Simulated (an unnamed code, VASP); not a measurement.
**Ca3Bi: VASP beside the unnamed code**

```xyz
4
Lattice="4.8316 0.0000 0.0000 0.0000 4.8316 0.0000 0.0000 0.0000 4.8316" Properties=species:S:1:pos:R:3 pbc="T T T"
Ca    0.0000    2.4158    2.4158
Ca    2.4158    0.0000    2.4158
Ca    2.4158    2.4158    0.0000
Bi    0.0000    0.0000    0.0000
```

Alike in both runs: task relaxation of cell and atoms; functional PBE; k mesh 4 × 4 × 4; occupations gaussian, width 0.1 eV; no spin polarisation.

|  | VASP | unnamed code |
| --- | --- | --- |
| version | VASP 6.6.1 | unnamed code |
| potentials or method | VASP PAW PBE potentials, release 64 (Ca_sv, Bi_d), cutoff 600 eV | scalar-relativistic, plane waves, PAW |
| valence electrons in the cell | 45 | 45 |

|  | VASP | unnamed code | unnamed code less VASP |
| --- | --- | --- | --- |
| gap on the k mesh at the Fermi level, each at its own relaxed structure (eV) | none | none | - |
| relaxed volume (Å³/atom) | 33.71 | 33.44 | -0.263 |
| relaxed cell length with the largest relative difference (Å) | 5.128 | 5.114 | -0.0134 |

A gap of «none» marks a metal or a gap that the smearing closes.

Spin-orbit coupling is off throughout. Noted on VASP's run: the volume moved by over 15 %.

Cost of the runs:

|  | VASP | unnamed code |
| --- | --- | --- |
| wall time | not given | 11 s |
| run on | 1 core | 1 thread |
| processor | Intel Xeon 6975P-C (Granite Rapids) | AMD EPYC 7R43 (Zen 3) |
| launch command | `mpirun -np 1 vasp_std > vasp.out` | `dft run input.yaml --threads 1 --pin off --max-ram 2560MiB --backend cpu --events-out ev --progress --plain --runs-dir out` |

Each time is that of a single run on a shared host, so it is rough. The unnamed code's time covers its whole relaxation, of 4 steps. The unnamed code was a development build. These times show the scale of the cost.
